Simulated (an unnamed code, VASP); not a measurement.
# Be2Hg: VASP beside the unnamed code

```
CELL_PARAMETERS angstrom
-1.89856 1.89856 7.80918
1.89856 -1.89856 7.80918
1.89856 1.89856 -7.80918
ATOMIC_POSITIONS crystal
Be 0.15526 0.15526 0.00000
Be 0.90526 0.40526 0.50000
Be 0.59474 0.09474 0.50000
Be 0.84474 0.84474 0.00000
Hg 0.00000 0.00000 0.00000
Hg 0.75000 0.25000 0.50000
```

Alike in both runs: functional PBE; k mesh 14 × 14 × 14; occupations gaussian, width 0.1 eV; no spin polarisation.

The unnamed code relaxed the structure, and its values are those at the end. VASP's run is a single point on that final structure, the one shown.

|  | VASP | unnamed code |
| --- | --- | --- |
| version | VASP 6.6.1 | unnamed code |
| potentials or method | VASP PAW PBE potentials, release 64 (Be, Hg) | scalar-relativistic, plane waves, PAW |
| plane-wave cutoff (eV) | 520 | 420 |
| valence electrons in the cell | 32 | 48 |

|  | VASP | unnamed code | unnamed code less VASP |
| --- | --- | --- | --- |
| gap on the k mesh at the Fermi level (eV) | none | none | - |
| pressure (GPa) | 0.2 | 0.0 | -0.17 |
| rms of the force components (eV/Å) | 0.006 | 0.000 | -0.0061 |

A gap of «none» marks a metal or a gap that the smearing closes. With one functional, cell and mesh, what is left measures potentials, basis and numerics. VASP's potentials hold 32 valence electrons a cell and the unnamed code's 48, so a difference there can come from the potentials and not from the codes.

Neither program's run includes spin-orbit coupling.

Run times:

- unnamed code: 212 s of wall time on 1 thread of an Arm Neoverse V1, started by `dft run input.yaml --threads 1 --pin off --max-ram 2560MiB --backend cpu --events-out ev --progress --plain --runs-dir out`.

Each time is that of a single run on a host shared with other jobs, which can slow it. The unnamed code's time covers its whole relaxation, of 4 steps. The unnamed code was a development build. These times show the scale of the cost.
